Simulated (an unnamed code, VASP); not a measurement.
# MnO in VASP and in the unnamed code

```xyz
4
Lattice="-2.2116 -2.2116 4.4809 -4.4809 -2.2116 2.2116 -2.2116 -4.4809 2.2116" Properties=species:S:1:pos:R:3 pbc="T T T"
Mn    0.0000    0.0000    0.0000
Mn   -4.4521   -4.4521    4.4521
O     2.2549    2.2549    2.2837
O    -2.1972   -2.1972    6.7358
```

Alike in both runs: task single point; functional PBE; k mesh 8 × 8 × 8; occupations gaussian, width 0.05 eV; collinear spin; Hubbard terms Mn d U = 3.9 eV.

```csv
,VASP,unnamed code
version,VASP 6.6.1,unnamed code
potentials or method,"VASP PAW PBE potentials, release 64 (Mn_sv, O)","scalar-relativistic, plane waves, PAW"
plane-wave cutoff (eV),700,420
valence electrons in the cell,42,42
```

VASP gave:

| Property | Result |
| --- | --- |
| gap on the k mesh at the Fermi level (eV) | 1.57 |
| least direct gap on the mesh (eV) | 2.14 |
| pressure (GPa) | -2.8 |
| net moment per atom (μB) | 0.00 |
| size of the moment on the site where the two differ most (μB) | 4.46 |

Problem. Which values does the unnamed code return?

Solution. gap on the k mesh at the Fermi level (eV): 1.59; least direct gap on the mesh (eV): 2.19; pressure (GPa): 0.0; net moment per atom (μB): 0.00; size of the moment on the site where the two differ most (μB): 4.27.

Site moments also hang on the region over which each program counts them. The programs project onto different local orbitals, so the same U acts differently, and such runs can settle in different states. The unnamed code's warnings: stability check not made.

How long it took:

- unnamed code: 104 s of wall time on 2 threads of an Intel Xeon at 2.5 GHz (Skylake/Cascade Lake), started by `dft run input.yaml --threads 2 --pin off --max-ram 5120MiB --backend cpu --events-out ev --progress --plain --runs-dir out`.

Each time is that of a single run on a host shared with other jobs, which can slow it. A time includes anything else that the run computed. The unnamed code was a development build. These times show the scale of the cost.
